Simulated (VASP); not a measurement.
TaS2: single point with HSE06

The system is TaS2, a slab with vacuum.

```xyz
3
Lattice="3.2573 0.0000 0.0000 -1.6287 2.8209 0.0000 0.0000 0.0000 24.6800" Properties=species:S:1:pos:R:3 pbc="T T T"
S     0.0000    0.0000   13.7926
S     0.0000    0.0000   16.9261
Ta    0.0000    1.8806   15.3509
```

```json
{"Program": "VASP 6.6.1", "Task": "single point", "Functional": "HSE06", "Potentials or basis": "VASP PAW PBE potentials, release 64 (S, Ta_pv)", "Cutoff": "400 eV", "k mesh": "6 × 6 × 1", "Occupations": "gaussian, width 0.04 eV", "Spin": "no spin polarisation", "Dipole correction": "yes", "Grid for exact exchange (PRECFOCK)": "Normal", "Further INCAR settings": "ALGO = Normal; EDIFF = 1e-06; NBANDS = 18", "Share of exact exchange": "0.25", "Screening parameter": "0.2079 1/Å"}
```

| Quantity | Value |
| --- | --- |
| Largest force | 0.236 eV/Å |
| Band gap on the k mesh | zero (an odd number of electrons rules out a gap without spin polarisation) |

Forces on the atoms (eV/Å):
```
S    0.000  0.000 -0.159
S    0.000  0.000 -0.077
Ta   0.000  0.000  0.236
```

Levels at points of the mesh, in eV from the Fermi level:
| k point | band 9 | band 10 | band 11 | band 12 | band 13 | band 14 |
| --- | --- | --- | --- | --- | --- | --- |
| (0.00, 0.00, 0.00) | -2.32 | -1.68 | -1.68 | 1.13 | 3.90 | 3.90 |
| (0.50, 0.00, 0.00) | -3.64 | -2.33 | -1.64 | -0.52 | 4.54 | 4.96 |

Run time: 18 min on 1 thread of Oxide Virtual Turin-like Processor (shared host), peak memory 0.36 GiB.

Caveat: the k points lie up to 0.37 Å⁻¹ apart, too coarse for converged energies and pressures of a metal; the PAW data sets were made with another functional, which shifts forces and pressure a little; spin-orbit coupling is left out, which moves the levels of the heavy elements; an odd number of electrons without spin polarisation forces a metal; a magnetic or distorted state may lie lower.
